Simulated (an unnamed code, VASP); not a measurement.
# One calculation of GeSb2Te4, two programs

File INCAR:

```
PREC     = Accurate       # precision mode
ENCUT    = 520            # plane-wave cutoff, eV
EDIFF    = 1E-7           # SCF threshold, eV
ISMEAR   = 0              # smearing method
SIGMA    = 0.1            # smearing width, eV
LREAL    = False          # projectors in reciprocal space
LASPH    = True           # aspherical terms in the spheres
NELM     = 60             # most SCF steps
ALGO     = Normal         # electronic algorithm
ISIF     = 2              # what is computed and relaxed
LWAVE    = False          # write WAVECAR
LCHARG   = False          # write CHGCAR
GGA      = PS             # functional
NBANDS   = 33             # bands
```

File KPOINTS:

```
regular mesh
0
Gamma
  8 8 8
```

POSCAR

```
GeSb2Te4
1.0
   -3.0072357705      3.0072357705      5.9442345848
    3.0072357705     -3.0072357705      5.9442345848
    3.0072357705      3.0072357705     -5.9442345848
Ge Sb Te
1 2 4
Direct
    0.0000000000      0.0000000000      0.0000000000
    0.5000000000      0.5000000000      0.0000000000
    0.2500000000      0.7500000000      0.5000000000
    0.5064895585      0.0064895585      0.5000000000
    0.2452143521      0.2452143521      0.0000000000
    0.9935104415      0.4935104415      0.5000000000
    0.7547856479      0.7547856479      0.0000000000
```

Input for the unnamed code:

```yaml
crystal:
  lattice:
    - [-3.0072357705, 3.0072357705, 5.9442345848]
    - [3.0072357705, -3.0072357705, 5.9442345848]
    - [3.0072357705, 3.0072357705, -5.9442345848]
  atoms:
    - { symbol: Ge, position: [0.0, 0.0, 0.0] }
    - { symbol: Sb, position: [0.5, 0.5, 0.0] }
    - { symbol: Sb, position: [0.25, 0.75, 0.5] }
    - { symbol: Te, position: [0.5064895585, 0.0064895585, 0.5] }
    - { symbol: Te, position: [0.2452143521, 0.2452143521, 0.0] }
    - { symbol: Te, position: [0.9935104415, 0.4935104415, 0.5] }
    - { symbol: Te, position: [0.7547856479, 0.7547856479, 0.0] }
basis:
  ecutwfc: 600.0
kpoints:
  mp_grid: { grid: [8, 8, 8] }
hamiltonian:
  xc: pbesol
  pseudopotentials: { kind: paw, paw: { folder: soft_1 } }
scf:
  occupations: { method: gaussian, width: 0.1 }
output:
  forces: true
  stress: true
  eigenvalues: true
```

Alike in both runs: task single point; functional PBEsol; k mesh 8 × 8 × 8; occupations gaussian, width 0.1 eV; no spin polarisation.

```csv
,VASP,unnamed code
version,VASP 6.6.1,unnamed code
potentials or method,"VASP PAW PBE potentials, release 64 (Ge_d, Sb, Te)","scalar-relativistic, plane waves, PAW"
plane-wave cutoff (eV),520,600
valence electrons in the cell,48,108
```

|  | VASP | unnamed code | unnamed code less VASP |
| --- | --- | --- | --- |
| gap on the k mesh at the Fermi level (eV) | none | none | - |
| pressure (GPa) | 0.0 | 0.0 | -0.05 |

VASP's potentials were made for PBE, not for PBEsol, and the unnamed code warns of the same on its side. A gap of «none» marks a metal or a gap that the smearing closes. With one functional, cell and mesh, what is left measures potentials, basis and numerics. VASP's potentials hold 48 valence electrons a cell and the unnamed code's 108, so a difference there can come from the potentials and not from the codes.

Spin-orbit coupling is off throughout.

Time and hardware:

|  | unnamed code | VASP |
| --- | --- | --- |
| wall time | 33 s | not given |
| run on | 4 threads | 1 core |
| processor | Intel Xeon Platinum 8259CL (Skylake/Cascade Lake) | AMD EPYC 7R13 (Zen 3) |
| launch command | `dft run input.yaml --threads 4 --pin off --max-ram 10240MiB --backend cpu --events-out ev --progress --plain --runs-dir out` | `mpirun -np 1 vasp_std > vasp.out` |

Each run was timed once on a shared host, so it is rough. A time includes anything else that the run computed. The unnamed code was a development build.
